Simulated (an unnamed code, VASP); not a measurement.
**WC: VASP beside the unnamed code**

```
W C
1.0
     0.00000    2.53885    2.53885
     2.53885    0.00000    2.53885
     2.53885    2.53885    0.00000
W C
1 1
Direct
  0.75000 0.75000 0.75000
  0.00000 0.00000 0.00000
```

Change from the starting cell: species swapped into the BeTe type (F-43m, No. 216).

Alike in both runs: task relaxation of cell and atoms; functional PBE; k mesh 7 × 7 × 7; occupations gaussian, width 0.2 eV; no spin polarisation.

```csv
,VASP,unnamed code
version,VASP 6.6.1,unnamed code
potentials or method,"VASP PAW PBE potentials, release 64 (W_sv, C), cutoff 600 eV","scalar-relativistic, plane waves, PAW"
valence electrons in the cell,18,18
```

```tsv
	VASP	unnamed code	unnamed code less VASP
gap on the k mesh at the Fermi level, each at its own relaxed structure (eV)	none	none	-
relaxed volume (Å³/atom)	12.99	12.99	0.000
relaxed cell length with the largest relative difference (Å)	3.325	3.325	0.0000
```

A gap of «none» marks a metal or a gap that the smearing closes.

Neither program's run includes spin-orbit coupling. Noted on VASP's run: the volume moved by over 15 %.

Cost of the runs:

|  | VASP | unnamed code |
| --- | --- | --- |
| wall time | not given | 4.8 s |
| run on | 1 core | 1 thread |
| processor | AMD EPYC 9R45 (Zen 5) | Arm Neoverse V2 |
| launch command | `mpirun -np 1 vasp_std > vasp.out` | `dft run input.yaml --threads 1 --pin off --max-ram 2560MiB --backend cpu --events-out ev --progress --plain --runs-dir out` |

Each time is that of a single run on a shared host, so it is rough. The unnamed code's time covers its whole relaxation, of 5 steps. The unnamed code was a development build.
